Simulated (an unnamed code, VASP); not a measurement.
One calculation of Hf, two programs

```
Hf
1.0
     3.20000    0.00000    0.00000
    -1.60000    2.77128    0.00000
     0.00000    0.00000    5.06240
Hf
2
Cartesian
  0.0000 0.0000 0.0000
  0.0000 1.8475 2.5312
```

Alike in both runs: task relaxation of cell and atoms; functional LDA; k mesh 19 × 19 × 11; no spin polarisation.

|  | VASP | unnamed code |
| --- | --- | --- |
| version | VASP 6.6.1 | unnamed code |
| potentials or method | VASP PAW LDA potentials, release 64 (Hf_pv) | plane-wave PAW, scalar-relativistic |
| plane-wave cutoff (eV) | 500 | 420 |
| occupations | methfessel-paxton of order 1, width 0.1 eV | cold, width 0.1 eV |
| valence electrons in the cell | 20 | 52 |

```tsv
	VASP	unnamed code	unnamed code less VASP
relaxed volume (Å³/atom)	20.84	20.82	-0.018
relaxed length of the cell vector where the two differ most in proportion (Å)	4.947	4.945	-0.0023
```

The unnamed code warns that its potentials were made for another functional, while VASP's fit it. LDA's correlation is that of Perdew and Zunger in VASP and of Perdew and Wang (1992) in the unnamed code. VASP's potentials hold 20 valence electrons a cell and the unnamed code's 52, so a difference there can come from the potentials and not from the codes.

Spin-orbit coupling is off throughout.

Cost of the runs:

|  | VASP | unnamed code |
| --- | --- | --- |
| wall time | not given | 17 s |
| run on | 1 core | 4 threads |
| processor | virtual AMD Turin | Intel Xeon 6975P-C (Granite Rapids) |
| launch command | `mpirun -np 1 vasp_std > vasp.out` | `dft run input.yaml --threads 4 --pin off --max-ram 14336MiB --backend cpu --events-out ev --progress --plain --runs-dir out` |

Each run was timed once on a shared host, so it is rough. The unnamed code's time covers its whole relaxation, of 6 steps. The unnamed code was a development build.
